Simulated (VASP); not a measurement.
# PrBe3Si (P6/mmm) in VASP: single point with PBE

Aim: the single point of PrBe3Si with PBE.

Everything below comes from runs of VASP 6.6.1. Logs are shortened: lines on timing, memory, paths and dates and some standing lists are left out, and cuts for length are marked.

## 1. The cell of the first run

The structure is hexagonal, space group P6/mmm (No. 191). Conventional cell: a = 5.224 Å, b = 5.224 Å, c = 5.619 Å, α = 90.00°, β = 90.00°, γ = 120.00°. Pr (site symmetry 6/mmm) has 6 Be at 2.61 Å and 2 Si at 2.81 Å within 3.4 Å. Within 3.4 Å of Be (site symmetry mmm) lie 4 Be at 2.61 Å and 2 Pr at 2.61 Å. Within 3.7 Å of Si (site symmetry 6/mmm) lie 2 Pr at 2.81 Å.

## 2. Single point, PBE

INCAR

```
PREC = Accurate
ENCUT = 600
EDIFF = 1E-6
ISMEAR = 0
SIGMA = 0.2
LREAL = F
LASPH = T
NELM = 200
ALGO = Normal
ISIF = 2
LWAVE = F
LCHARG = F
GGA = PE
NBANDS = 20
GGA_COMPAT = F
LMAXMIX = 6
```

KPOINTS

```
regular mesh
0
Gamma
  4 4 4
```

POSCAR

```
PrBe3Si
1.0
    5.2241074453      0.0000000000      0.0000000000
   -2.6120537226      4.5242097597      0.0000000000
    0.0000000000      0.0000000000      5.6194503553
Pr Be Si
1 3 1
Direct
    0.0000000000      0.0000000000      0.0000000000
    0.5000000000      0.0000000000      0.0000000000
    0.0000000000      0.5000000000      0.0000000000
    0.5000000000      0.5000000000      0.0000000000
    0.0000000000      0.0000000000      0.5000000000
```

Potentials or basis: VASP PAW PBE potentials, release 64 (Pr, Be, Si).

Started as:

```sh
> cat potpaw_PBE.64/Pr/POTCAR potpaw_PBE.64/Be/POTCAR potpaw_PBE.64/Si/POTCAR > POTCAR
> mpirun -np 1 vasp_std > vasp.out
```

OUTCAR:

```text
PREC = Accurate
   ENCUT = 600
   EDIFF = 1E-6
   ISMEAR = 0
   LREAL = F
   LASPH = T
   NELM = 200
   ISIF = 2
   GGA = PE

 ion  position               nearest neighbor table
   1  0.000  0.000  0.000-   3 2.61   3 2.61   4 2.61   4 2.61   2 2.61   2 2.61   5 2.81   5 2.81

   2  0.500  0.000  0.000-   1 2.61   1 2.61
   3  0.000  0.500  0.000-   1 2.61   1 2.61
   4  0.500  0.500  0.000-   1 2.61   1 2.61
   5  0.000  0.000  0.500-   1 2.81   1 2.81

  LATTYP: Found a hexagonal cell.
 ALAT       =     5.2241074453
 C/A-ratio  =     1.0756766422

  Lattice vectors:

 A1 = (   5.2241074453,   0.0000000000,   0.0000000000)
 A2 = (  -2.6120537226,   4.5242097597,   0.0000000000)
 A3 = (   0.0000000000,   0.0000000000,   5.6194503553)

Analysis of symmetry for initial positions (statically):
=====================================================================
 Subroutine PRICEL returns:
 Original cell was already a primitive cell.

 Routine SETGRP: Setting up the symmetry group for a
 hexagonal supercell.

 Subroutine GETGRP returns: Found 24 space group operations
 (whereof 24 operations were pure point group operations)
 out of a pool of 24 trial point group operations.

The static configuration has the point symmetry D_6h.

Analysis of symmetry for dynamics (positions and initial velocities):
=====================================================================
 Subroutine PRICEL returns:
 Original cell was already a primitive cell.

 Routine SETGRP: Setting up the symmetry group for a
 hexagonal supercell.

 Subroutine GETGRP returns: Found 24 space group operations
 (whereof 24 operations were pure point group operations)
 out of a pool of 24 trial point group operations.

The dynamic configuration has the point symmetry D_6h.

 Subroutine INISYM returns: Found 24 space group operations
 (whereof 24 operations are pure point group operations),
 and found     1 'primitive' translations

----------------------------------------------------------------------------------------

                                     Primitive cell

  volume of cell :     132.8155

  direct lattice vectors                    reciprocal lattice vectors
     5.224107445  0.000000000  0.000000000     0.191420259  0.110516538  0.000000000
    -2.612053723  4.524209760  0.000000000     0.000000000  0.221033076  0.000000000
     0.000000000  0.000000000  5.619450355     0.000000000  0.000000000  0.177953347

  length of vectors
     5.224107445  5.224107445  5.619450355     0.221033076  0.221033076  0.177953347

  position of ions in fractional coordinates (direct lattice)
     0.000000000  0.000000000  0.000000000
     0.500000000  0.000000000  0.000000000
     0.000000000  0.500000000  0.000000000
     0.500000000  0.500000000  0.000000000
     0.000000000  0.000000000  0.500000000

  ion indices of the primitive-cell ions
   primitive index   ion index
                 1           1
                 2           2
                 3           3
                 4           4
                 5           5

----------------------------------------------------------------------------------------

 KPOINTS: regular mesh

Automatic generation of k-mesh.
 Grid dimensions read from file:
 generate k-points for:    4    4    4

 Generating k-lattice:

  Cartesian coordinates                     Fractional coordinates (reciprocal lattice)
     0.047855065  0.027629135  0.000000000     0.250000000  0.000000000  0.000000000
     0.000000000  0.055258269  0.000000000     0.000000000  0.250000000  0.000000000
     0.000000000  0.000000000  0.044488337     0.000000000  0.000000000  0.250000000

  Length of vectors
     0.055258269  0.055258269  0.044488337

  Shift w.r.t. Gamma in fractional coordinates (k-lattice)
     0.000000000  0.000000000  0.000000000

 Subroutine IBZKPT returns following result:
 ===========================================

 Found     12 irreducible k-points:

 Following reciprocal coordinates:
            Coordinates               Weight
  0.000000  0.000000  0.000000      1.000000
  0.250000  0.000000  0.000000      6.000000
  0.500000  0.000000  0.000000      3.000000
  0.250000  0.250000  0.000000      6.000000
  0.000000  0.000000  0.250000      2.000000
  0.250000  0.000000  0.250000     12.000000
  0.500000  0.000000  0.250000      6.000000
  0.250000  0.250000  0.250000     12.000000
  0.000000  0.000000  0.500000      1.000000
  0.250000  0.000000  0.500000      6.000000
  0.500000  0.000000  0.500000      3.000000
  0.250000  0.250000  0.500000      6.000000
   k-points           NKPTS =     12   k-points in BZ     NKDIM =     12   number of bands    NBANDS=     20
   number of dos      NEDOS =    301   number of ions     NIONS =      5
   total plane-waves  NPLWV =  84672
   dimension x,y,z NGX =    42 NGY =   42 NGZ =   48
   dimension x,y,z NGXF=    84 NGYF=   84 NGZF=   96
   ions per type =               1   3   1
   NGX,Y,Z   is equivalent  to a cutoff of  13.37, 13.37, 14.20 a.u.
   NGXF,Y,Z  is equivalent  to a cutoff of  26.73, 26.73, 28.40 a.u.
 SYSTEM =  unknown system
   PREC   = accura    normal or accurate (medium, high low for compatibility)
   ISTART =      0    job   : 0-new  1-cont  2-samecut
   ICHARG =      2    charge: 1-file 2-atom 10-const
   ISPIN  =      1    spin polarized calculation?
   LNONCOLLINEAR =      F non collinear calculations
   LSORBIT =      F    spin-orbit coupling
   LASPH  =      T    aspherical Exc in radial PAW
   ENCUT  =  600.0 eV  44.10 Ry    6.64 a.u.  10.43 10.43 11.22*2*pi/ulx,y,z
   NELM   =    200;   NELMIN=  2; NELMDL= -5     # of ELM steps
   EDIFF  = 0.1E-05   stopping-criterion for ELM
   LREAL  =      F    real-space projection
   EDIFFG = 0.1E-04   stopping-criterion for IOM
   NSW    =      0    number of steps for IOM
   IBRION =     -1    ionic relax: 0-MD 1-quasi-New 2-CG
   NFREE  =      0    steps in history (QN), initial steepest desc. (CG)
   ISIF   =      2    stress and relaxation
   ISYM   =      2    0-nonsym 1-usesym 2-fastsym
   POTIM  = 0.5000    time-step for ionic-motion
   TEBEG  =    0.0;   TEEND  =   0.0 temperature during run
   PSTRESS=    0.0 pullay stress
   NELECT =      23.0000    total number of electrons
   NUPDOWN=      -1.0000    fix difference up-down
   EMIN   =  10.00;   EMAX   =-10.00  energy-range for DOS
   EFERMI =   0.00;   METHOD = LEGACY
   ISMEAR =     0;   SIGMA  =   0.20  broadening in eV -4-tet -1-fermi 0-gaus
   EFERMI_NEDOS =   21; number of points for ismear=-14 and -15
   IALGO  =     38    algorithm
   IMIX   =      4    mixing-type and parameters
     AMIX     =   0.40;   BMIX     =  1.00
     AMIX_MAG =   1.60;   BMIX_MAG =  1.00
  volume/ion in A,a.u.               =      26.56       179.26
  Fermi-wavevector in a.u.,A,eV,Ry     =   0.912504  1.724382 11.329064  0.832663
  Thomas-Fermi vector in A             =   2.036907
   LORBIT       =      0    0 simple, 1 ext, 2 COOP (PROOUT), +10 PAW based schemes
   GGA     = PE    functional components
   LHFCALC =     F    Hartree Fock is set to
   AEXX    =    0.0000 exact exchange contribution
   IVDW    =     0    specifies the selected vdW correction
   LEPSILON=     F    determine dielectric tensor
   LRPA    =     F    only Hartree local field effects (RPA)
 non-spin polarized calculation
 Gauss-broadening in eV      SIGMA  =   0.20
  energy-cutoff  :      600.00
  volume of cell :      132.82
 maximum number of plane-waves:      4487
 NGX is ok and might be reduce to    42
   NGX = 21   NGY = 21   NGZ = 23

 number of electron      23.0000002 magnetization

 Free energy of the ion-electron system (eV)
  ---------------------------------------------------
  ext. energy  EPLUGINS =         0.00000000
  ---------------------------------------------------
  free energy    TOTEN  =       -13.39941884 eV

  energy without entropy =      -13.00411333  energy(sigma->0) =      -13.20176609

 E-fermi :   1.5794     XC(G=0):  -7.8632

 val. band max:        1.5719243537   @ k =   0.2500   0.2500   0.5000
 cond. band min:       1.5881875706   @ k =   0.2500   0.2500   0.0000
 fundamental gap:      0.0162632170
 Fermi energy:         1.5794457136

 k-point     1 :       0.0000    0.0000    0.0000
  band No.  band energies     occupation
      1     -33.6229      2.00000
      2     -15.9067      2.00000
      3     -15.9067      2.00000
      4     -15.7108      2.00000
      5      -5.0897      2.00000
      6      -3.1052      2.00000
[... 12 lines left out ...]
     19       2.5080      0.00000
     20       3.7456      0.00000

 k-point     2 :       0.2500    0.0000    0.0000
  band No.  band energies     occupation
      1     -33.6232      2.00000
      2     -15.9125      2.00000
      3     -15.9053      2.00000
      4     -15.7076      2.00000
      5      -4.9438      2.00000
      6      -2.7306      2.00000
[... 12 lines left out ...]
     19       3.1982      0.00000
     20       3.3423      0.00000

 k-point     3 :       0.5000    0.0000    0.0000
  band No.  band energies     occupation
      1     -33.6234      2.00000
      2     -15.9182      2.00000
      3     -15.9039      2.00000
      4     -15.7044      2.00000
      5      -4.8000      2.00000
      6      -2.0386      2.00000
[... 12 lines left out ...]
     19       2.8219      0.00000
     20       2.8824      0.00000

 k-point     4 :       0.2500    0.2500    0.0000
  band No.  band energies     occupation
      1     -33.6234      2.00000
      2     -15.9147      2.00000
      3     -15.9075      2.00000
      4     -15.7044      2.00000
      5      -4.7999      2.00000
      6      -2.0701      2.00000
[... 12 lines left out ...]
     19       2.4307      0.00000
     20       3.1348      0.00000

 k-point     5 :       0.0000    0.0000    0.2500
  band No.  band energies     occupation
      1     -33.6227      2.00000
      2     -15.9062      2.00000
      3     -15.9062      2.00000
      4     -15.7321      2.00000
      5      -4.7136      2.00000
      6      -3.1794      2.00000
[... 12 lines left out ...]
     19       2.4681      0.00000
     20       3.5858      0.00000

 k-point     6 :       0.2500    0.0000    0.2500
  band No.  band energies     occupation
      1     -33.6229      2.00000
      2     -15.9119      2.00000
      3     -15.9048      2.00000
      4     -15.7287      2.00000
      5      -4.5686      2.00000
      6      -2.7668      2.00000
[... 12 lines left out ...]
     19       2.4487      0.00000
     20       3.4673      0.00000

 k-point     7 :       0.5000    0.0000    0.2500
  band No.  band energies     occupation
      1     -33.6231      2.00000
      2     -15.9175      2.00000
      3     -15.9033      2.00000
      4     -15.7253      2.00000
      5      -4.4268      2.00000
      6      -2.0425      2.00000
[... 12 lines left out ...]
     19       2.1035      0.00021
     20       2.9182      0.00000

 k-point     8 :       0.2500    0.2500    0.2500
  band No.  band energies     occupation
      1     -33.6231      2.00000
      2     -15.9140      2.00000
      3     -15.9069      2.00000
      4     -15.7253      2.00000
      5      -4.4271      2.00000
      6      -2.0404      2.00000
[... 12 lines left out ...]
     19       2.1869      0.00002
     20       2.8072      0.00000

 k-point     9 :       0.0000    0.0000    0.5000
  band No.  band energies     occupation
      1     -33.6224      2.00000
      2     -15.9056      2.00000
      3     -15.9056      2.00000
      4     -15.7531      2.00000
      5      -4.1365      2.00000
      6      -3.4265      2.00000
[... 12 lines left out ...]
     19       2.4720      0.00000
     20       2.9435      0.00000

 k-point    10 :       0.2500    0.0000    0.5000
  band No.  band energies     occupation
      1     -33.6227      2.00000
      2     -15.9113      2.00000
      3     -15.9042      2.00000
      4     -15.7496      2.00000
      5      -4.0415      2.00000
      6      -2.9150      2.00000
[... 12 lines left out ...]
     19       2.3384      0.00000
     20       3.5079      0.00000

 k-point    11 :       0.5000    0.0000    0.5000
  band No.  band energies     occupation
      1     -33.6229      2.00000
      2     -15.9169      2.00000
      3     -15.9028      2.00000
      4     -15.7460      2.00000
      5      -3.9348      2.00000
      6      -2.0914      2.00000
[... 12 lines left out ...]
     19       1.9596      0.00719
     20       2.8836      0.00000

 k-point    12 :       0.2500    0.2500    0.5000
  band No.  band energies     occupation
      1     -33.6229      2.00000
      2     -15.9133      2.00000
      3     -15.9063      2.00000
      4     -15.7460      2.00000
      5      -3.9363      2.00000
      6      -2.0515      2.00000
[... 12 lines left out ...]
     19       2.0387      0.00116
     20       2.9180      0.00000

------------------------ aborting loop because EDIFF is reached ----------------------------------------

  FORCE on cell =-STRESS in cart. coord.  units (eV):
  Direction    XX          YY          ZZ          XY          YZ          ZX
  --------------------------------------------------------------------------------------
  -------------------------------------------------------------------------------------
  Total       -0.6232689     -0.6232689     -2.1008691     -0.0000000      0.0000000      0.0000000
  in kB       -7.5186070     -7.5186070    -25.3431685     -0.0000000      0.0000000      0.0000000
  external PRESSURE =     -13.4601275 kB  Pullay stress =       0.0000000 kB

 VOLUME and BASIS-vectors are now :
 -----------------------------------------------------------------------------
  energy-cutoff  :      600.00
  volume of cell :      132.82
      direct lattice vectors                 reciprocal lattice vectors
     5.224107445  0.000000000  0.000000000     0.191420259  0.110516538  0.000000000
    -2.612053723  4.524209760  0.000000000     0.000000000  0.221033076  0.000000000
     0.000000000  0.000000000  5.619450355     0.000000000  0.000000000  0.177953347

 POSITION                                       TOTAL-FORCE (eV/Angst)
 -----------------------------------------------------------------------------------
      0.00000      0.00000      0.00000         0.000000      0.000000      0.000000
      2.61205      0.00000      0.00000        -0.000000      0.000000      0.000000
     -1.30603      2.26210      0.00000         0.000000      0.000000      0.000000
      1.30603      2.26210      0.00000        -0.000000      0.000000      0.000000
      0.00000      0.00000      2.80973         0.000000      0.000000      0.000000
 -----------------------------------------------------------------------------------
    total drift:                                0.000000      0.000000     -0.000000

  FREE ENERGIE OF THE ION-ELECTRON SYSTEM (eV)
  ---------------------------------------------------
  free  energy   TOTEN  =       -13.3994188407 eV

  energy  without entropy=      -13.0041133335  energy(sigma->0) =      -13.20176609
```

Wall time 2.4 min (1 thread of Intel Xeon 8259CL, shared host); peak memory 0.3 GiB.

What came out:

- Free energy: -13.3994 eV
- Pressure: -1.3 GPa

Caveat: spin-orbit coupling is left out, which moves the levels of the heavy elements; without U or exact exchange the f levels are misplaced, which can close gaps and shift moments and volumes. Spin polarisation is off, so any magnetic state and its effect on volume and gap are missing.
